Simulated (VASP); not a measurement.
# Zr2Pb3C3 (I4/mmm) in VASP: notebook

Zr2Pb3C3 is run at these levels: PBE; tasks: single point.

All numbers are computed with VASP 6.6.1; they aren't measurements. Logs are shortened: lines on timing, memory, paths and dates and some standing lists are left out, and cuts for length are marked.

**1. The cell of the first run**

It takes space group I4/mmm (No. 139, tetragonal). The conventional cell has a = 5.277 Å, b = 5.277 Å, c = 12.457 Å, α = 90.00°, β = 90.00°, γ = 90.00°. Within 3.8 Å of Zr (site symmetry mmm) lie 4 Pb at 2.64 to 3.11 Å and 6 C at 2.64 to 3.55 Å and 4 Zr at 3.73 Å. Within 3.8 Å of Pb (site symmetry -4m2) lie 4 C at 2.74 Å and 2 Zr at 3.11 Å and 4 Pb at 3.73 Å. Within 3.1 Å of Pb (site symmetry 4/mmm) lie 2 C at 2.38 Å and 4 Zr at 2.64 Å. C (site symmetry 4mm) has 5 Pb at 2.38 to 2.74 Å within 3.1 Å. C (site symmetry 4/mmm) has 4 Zr at 2.64 Å within 3.5 Å.

The cell was generated, and may not be a known phase.

**2. Single point, PBE**

Contents of INCAR:

```
PREC = Accurate
ENCUT = 600
EDIFF = 1E-6
ISMEAR = 0
SIGMA = 0.2
LREAL = False
LASPH = True
NELM = 120
ALGO = Normal
ISIF = 2
LWAVE = False
LCHARG = True
GGA = PE
LELF = True
LVHAR = True
NBANDS = 49
GGA_COMPAT = False
```

Contents of KPOINTS:

```
regular mesh
0
Gamma
  4 4 4
```

Contents of POSCAR:

```
Zr2Pb3C3
1.0
   -2.6384799818      2.6384799818      6.2284255564
    2.6384799818     -2.6384799818      6.2284255564
    2.6384799818      2.6384799818     -6.2284255564
Zr Pb C
2 3 3
Direct
    0.5000000000      0.0000000000      0.5000000000
    0.0000000000      0.5000000000      0.5000000000
    0.7500000000      0.2500000000      0.5000000000
    0.2500000000      0.7500000000      0.5000000000
    0.5000000000      0.5000000000      0.0000000000
    0.6908838318      0.6908838318      0.0000000000
    0.3091161682      0.3091161682      0.0000000000
    0.0000000000      0.0000000000      0.0000000000
```

Potentials or basis: VASP PAW PBE potentials, release 64 (Zr_sv, Pb_d, C).

Started as:

```bash
> cat potpaw_PBE.64/Zr_sv/POTCAR potpaw_PBE.64/Pb_d/POTCAR potpaw_PBE.64/C/POTCAR > POTCAR
> mpirun -np 1 vasp_std > vasp.out
```

OUTCAR:

```text
PREC = Accurate
   ENCUT = 600
   EDIFF = 1E-6
   ISMEAR = 0
   LREAL = False
   LASPH = True
   NELM = 120
   ISIF = 2
   GGA = PE

 ion  position               nearest neighbor table
   1  0.500  0.000  0.500-   5 2.64   8 2.64   5 2.64   8 2.64   3 3.11   4 3.11   2 3.73   2 3.73
                             2 3.73   2 3.73
   2  0.000  0.500  0.500-   5 2.64   8 2.64   8 2.64   5 2.64   3 3.11   4 3.11   1 3.73   1 3.73
                             1 3.73   1 3.73
   3  0.750  0.250  0.500-   7 2.74   6 2.74   7 2.74   6 2.74   2 3.11   1 3.11   4 3.73   4 3.73
                             4 3.73   4 3.73   5 4.08   5 4.08   5 4.08   5 4.08
   4  0.250  0.750  0.500-   7 2.74   6 2.74   7 2.74   6 2.74   2 3.11   1 3.11   3 3.73   3 3.73
                             3 3.73   3 3.73   5 4.08   5 4.08   5 4.08   5 4.08
   5  0.500  0.500  0.000-   6 2.38   7 2.38   1 2.64   2 2.64   1 2.64   2 2.64   4 4.08   3 4.08
                             3 4.08   4 4.08   3 4.08   4 4.08   4 4.08   3 4.08
   6  0.691  0.691  0.000-   5 2.38   3 2.74   4 2.74   3 2.74   4 2.74
   7  0.309  0.309  0.000-   5 2.38   4 2.74   3 2.74   4 2.74   3 2.74
   8  0.000  0.000  0.000-   1 2.64   2 2.64   2 2.64   1 2.64

  LATTYP: Found a body centered tetragonal cell.
 ALAT       =     5.2769599636
 C/A-ratio  =     2.3606112608

  Lattice vectors:

 A1 = (  -2.6384799818,   2.6384799818,   6.2284255564)
 A2 = (   2.6384799818,  -2.6384799818,   6.2284255564)
 A3 = (   2.6384799818,   2.6384799818,  -6.2284255564)

Analysis of symmetry for initial positions (statically):
=====================================================================
 Subroutine PRICEL returns:
 Original cell was already a primitive cell.

 Routine SETGRP: Setting up the symmetry group for a
 body centered tetragonal supercell.

 Subroutine GETGRP returns: Found 16 space group operations
 (whereof 16 operations were pure point group operations)
 out of a pool of 16 trial point group operations.

The static configuration has the point symmetry D_4h.

Analysis of symmetry for dynamics (positions and initial velocities):
=====================================================================
 Subroutine PRICEL returns:
 Original cell was already a primitive cell.

 Routine SETGRP: Setting up the symmetry group for a
 body centered tetragonal supercell.

 Subroutine GETGRP returns: Found 16 space group operations
 (whereof 16 operations were pure point group operations)
 out of a pool of 16 trial point group operations.

[... 99 lines left out ...]
   NELM   =    120;   NELMIN=  2; NELMDL= -5     # of ELM steps
   EDIFF  = 0.1E-05   stopping-criterion for ELM
   LREAL  =      F    real-space projection
[... 7 lines left out ...]
   TEBEG  =    0.0;   TEEND  =   0.0 temperature during run
   PSTRESS=    0.0 pullay stress
   NELECT =      78.0000    total number of electrons
   NUPDOWN=      -1.0000    fix difference up-down
   EMIN   =  10.00;   EMAX   =-10.00  energy-range for DOS
   EFERMI =   0.00;   METHOD = LEGACY
   ISMEAR =     0;   SIGMA  =   0.20  broadening in eV -4-tet -1-fermi 0-gaus
   EFERMI_NEDOS =   21; number of points for ismear=-14 and -15
   IALGO  =     38    algorithm
   IMIX   =      4    mixing-type and parameters
     AMIX     =   0.40;   BMIX     =  1.00
     AMIX_MAG =   1.60;   BMIX_MAG =  1.00
  volume/ion in A,a.u.               =      21.68       146.30
  Fermi-wavevector in a.u.,A,eV,Ry     =   1.254270  2.370227 21.404597  1.573194
  Thomas-Fermi vector in A             =   2.388083
   LORBIT       =      0    0 simple, 1 ext, 2 COOP (PROOUT), +10 PAW based schemes
   GGA     = PE    functional components
   LHFCALC =     F    Hartree Fock is set to
   AEXX    =    0.0000 exact exchange contribution
   IVDW    =     0    specifies the selected vdW correction
   LEPSILON=     F    determine dielectric tensor
   LRPA    =     F    only Hartree local field effects (RPA)
 non-spin polarized calculation
 Gauss-broadening in eV      SIGMA  =   0.20
  energy-cutoff  :      600.00
  volume of cell :      173.44
 maximum number of plane-waves:      5809
 NGX is ok and might be reduce to    60

 number of electron      78.0000004 magnetization

 Free energy of the ion-electron system (eV)
  ---------------------------------------------------
  ext. energy  EPLUGINS =         0.00000000
  ---------------------------------------------------
  free energy    TOTEN  =       -42.16498779 eV

  energy without entropy =      -42.09165331  energy(sigma->0) =      -42.12832055

 E-fermi :   6.1420     XC(G=0): -10.2516

 val. band max:        6.1368136834   @ k =   0.0000   0.0000   0.0000
 cond. band min:       6.1811409041   @ k =   0.5000   0.5000   0.0000
 fundamental gap:      0.0443272207
 Fermi energy:         6.1420203571

 k-point     1 :       0.0000    0.0000    0.0000
  band No.  band energies     occupation
      1     -42.9262      2.00000
      2     -42.9123      2.00000
      3     -21.1205      2.00000
      4     -21.1093      2.00000
      5     -21.1093      2.00000
      6     -21.1033      2.00000
[... 665 lines left out ...]
     48       8.6532      0.00000
     49       8.8070      0.00000

------------------------ aborting loop because EDIFF is reached ----------------------------------------

  FORCE on cell =-STRESS in cart. coord.  units (eV):
  Direction    XX          YY          ZZ          XY          YZ          ZX
  --------------------------------------------------------------------------------------
  -------------------------------------------------------------------------------------
  Total       -0.2995602     -0.2995602      0.0707522      0.0000000      0.0000000      0.0000000
  in kB       -2.7672527     -2.7672527      0.6535892      0.0000000      0.0000000      0.0000000
  external PRESSURE =      -1.6269720 kB  Pullay stress =       0.0000000 kB

 VOLUME and BASIS-vectors are now :
 -----------------------------------------------------------------------------
  energy-cutoff  :      600.00
  volume of cell :      173.44
      direct lattice vectors                 reciprocal lattice vectors
    -2.638479982  2.638479982  6.228425556     0.000000000  0.189503049  0.080277109
     2.638479982 -2.638479982  6.228425556     0.189503049  0.000000000  0.080277109
     2.638479982  2.638479982 -6.228425556     0.189503049  0.189503049  0.000000000

 POSITION                                       TOTAL-FORCE (eV/Angst)
 -----------------------------------------------------------------------------------
      0.00000      2.63848      0.00000        -0.000000     -0.000000     -0.000000
      2.63848      0.00000      0.00000        -0.000000     -0.000000     -0.000000
     -0.00000      2.63848      3.11421        -0.000000     -0.000000     -0.000000
      2.63848     -0.00000      3.11421        -0.000000     -0.000000     -0.000000
      0.00000      0.00000      6.22843        -0.000000     -0.000000     -0.000000
      0.00000      0.00000      8.60624         0.000000      0.000000     -0.030772
      0.00000      0.00000      3.85061         0.000000      0.000000      0.030772
      0.00000      0.00000      0.00000        -0.000000     -0.000000     -0.000000
 -----------------------------------------------------------------------------------
    total drift:                               -0.000000     -0.000000      0.000000

  FREE ENERGIE OF THE ION-ELECTRON SYSTEM (eV)
  ---------------------------------------------------
  free  energy   TOTEN  =       -42.1649877856 eV

  energy  without entropy=      -42.0916533120  energy(sigma->0) =      -42.12832055
```

OSZICAR:

```text
N       E                     dE             d eps       ncg     rms          rms(c)
DAV:   1     0.106877180878E+04    0.10688E+04   -0.40109E+04  1274   0.196E+03
DAV:   2     0.102987631140E+03   -0.96578E+03   -0.93239E+03  1298   0.542E+02
DAV:   3    -0.311204731695E+02   -0.13411E+03   -0.12781E+03  1576   0.228E+02
DAV:   4    -0.467192969809E+02   -0.15599E+02   -0.15279E+02  2188   0.576E+01
DAV:   5    -0.475628392830E+02   -0.84354E+00   -0.83941E+00  2124   0.125E+01    0.180E+01
DAV:   6    -0.449175911650E+02    0.26452E+01   -0.59950E+01  1980   0.223E+01    0.107E+01
DAV:   7    -0.422290429961E+02    0.26885E+01   -0.10245E+01  1816   0.109E+01    0.563E+00
DAV:   8    -0.422043730510E+02    0.24670E-01   -0.20204E+00  1804   0.509E+00    0.239E+00
DAV:   9    -0.421730075160E+02    0.31366E-01   -0.30079E-01  1812   0.236E+00    0.869E-01
DAV:  10    -0.421640928553E+02    0.89147E-02   -0.60424E-02  2028   0.959E-01    0.484E-01
DAV:  11    -0.421656295242E+02   -0.15367E-02   -0.27115E-02  1876   0.672E-01    0.164E-01
DAV:  12    -0.421650284959E+02    0.60103E-03   -0.27047E-03  1860   0.275E-01    0.851E-02
DAV:  13    -0.421650007784E+02    0.27718E-04   -0.16315E-03  1852   0.177E-01    0.360E-02
DAV:  14    -0.421649858902E+02    0.14888E-04   -0.16759E-04  1844   0.734E-02    0.970E-03
DAV:  15    -0.421649883326E+02   -0.24424E-05   -0.15958E-05  1740   0.227E-02    0.355E-03
DAV:  16    -0.421649877856E+02    0.54696E-06   -0.82760E-07  1004   0.581E-03
   1 F= -.42164988E+02 E0= -.42128321E+02  d E =-.733345E-01
```

stdout:

```text
POSCAR found type information on POSCAR ZrPbC
 POSCAR found :  3 types and       8 ions
 scaLAPACK will be used
 LDA part: xc-table for (Slater+PW92), standard interpolation
 POSCAR, INCAR and KPOINTS ok, starting setup
 FFT: planning ... GRIDC
 FFT: planning ... GRID_SOFT
 FFT: planning ... GRID
 WAVECAR not read
 entering main loop
```

Run time: 11 min. Hardware: 1 thread of Intel Xeon 8259CL, shared host; peak memory 0.56 GiB.

Results:

| Property | Result |
| --- | --- |
| Free energy | -42.1650 eV |
| Pressure | -0.2 GPa |
| Largest force | 0.031 eV/Å |
| Band gap on the k mesh | zero (bands 39 and 40 overlap by 0.95 eV) |

Forces on the atoms (eV/Å):
```
Zr   0.000  0.000  0.000
Zr   0.000  0.000  0.000
Pb   0.000  0.000  0.000
Pb   0.000  0.000  0.000
Pb   0.000  0.000  0.000
C    0.000  0.000 -0.031
C    0.000  0.000  0.031
C    0.000  0.000  0.000
```

Levels at points of the mesh, in eV from the Fermi level:
```csv
k point,band 36,band 37,band 38,band 39,band 40,band 41,band 42,band 43
"(0.00, 0.00, 0.00)",-0.41,-0.41,-0.13,-0.01,0.47,1.22,1.22,1.83
"(0.50, 0.00, 0.00)",-0.88,-0.75,-0.46,-0.24,0.65,0.80,1.20,1.22
"(0.50, 0.50, 0.00)",-1.45,-1.24,0.04,0.67,1.01,1.33,1.40,1.41
"(0.50, 0.50, 0.50)",-0.35,-0.35,-0.12,0.38,0.80,0.80,1.21,1.30
```

Caveat: spin-orbit coupling is left out, which moves the levels of the heavy elements.

**3. Single point, PBE**

This run uses another cell than the first one, of 21.76 Å³/atom.

Contents of INCAR:

```
  ALGO = Normal
  EDIFF = 1E-6
  ENCUT = 600
  GGA = PE
  GGA_COMPAT = F
  ISIF = 2
  ISMEAR = 0
  LASPH = T
  LCHARG = T
  LELF = T
  LREAL = F
  LVHAR = T
  LWAVE = F
  NBANDS = 49
  NELM = 120
  PREC = Accurate
  SIGMA = 0.2
```

Contents of KPOINTS:

```
k-points
0
Gamma
  4 4 4
```

Contents of POSCAR:

```
Zr2Pb3C3
1.0
   -2.7287040925      2.7287040925      5.8461179021
    2.7287040925     -2.7287040925      5.8461179021
    2.7287040925      2.7287040925     -5.8461179021
Zr Pb C
2 3 3
Direct
    0.5000000000      0.0000000000      0.5000000000
    0.0000000000      0.5000000000      0.5000000000
    0.7500000000      0.2500000000      0.5000000000
    0.2500000000      0.7500000000      0.5000000000
    0.0000000000      0.0000000000      0.0000000000
    0.6157156024      0.6157156024      0.0000000000
    0.3842843976      0.3842843976      0.0000000000
    0.5000000000      0.5000000000      0.0000000000
```

Potentials or basis: VASP PAW PBE potentials, release 64 (Zr_sv, Pb_d, C).

Started as:

```bash
> cat potpaw_PBE.64/Zr_sv/POTCAR potpaw_PBE.64/Pb_d/POTCAR potpaw_PBE.64/C/POTCAR > POTCAR
> mpirun -np 1 vasp_std > vasp.out
```

Run time: 8 min. Hardware: 1 thread of Intel Xeon 8259CL, shared host; peak memory 0.49 GiB.

Results (log left out):

```
Free energy            : -48.7357 eV
Pressure               : 0.2 GPa
Band gap on the k mesh : zero (bands 39 and 40 overlap by 0.30 eV)
```

Forces on the atoms (eV/Å):
```
Zr   0.000  0.000  0.000
Zr   0.000  0.000  0.000
Pb   0.000  0.000  0.000
Pb   0.000  0.000  0.000
Pb   0.000  0.000  0.000
C    0.000  0.000 -0.002
C    0.000  0.000  0.002
C    0.000  0.000  0.000
```

Stress tensor (GPa, compression positive):
```
-0.05  0.00  0.00
 0.00 -0.05  0.00
 0.00  0.00  0.62
```

Levels at points of the mesh, in eV from the Fermi level:
```
           k point  band 36  band 37  band 38  band 39  band 40  band 41  band 42  band 43
(0.00, 0.00, 0.00)    -1.95    -1.17    -0.26    -0.26     0.23     0.23     0.90     1.26
(0.50, 0.00, 0.00)    -1.91    -1.34    -0.89    -0.79     0.02     0.52     0.73     1.12
(0.50, 0.50, 0.00)    -2.26    -2.19    -0.56     0.02     0.39     0.51     1.02     1.37
(0.50, 0.50, 0.50)    -1.35    -1.35    -1.16    -0.01    -0.01     0.32     0.65     0.67
```

Caveat: spin-orbit coupling is left out, which moves the levels of the heavy elements.

The gap in the log of VASP goes by the Fermi energy; the results here count the filled bands.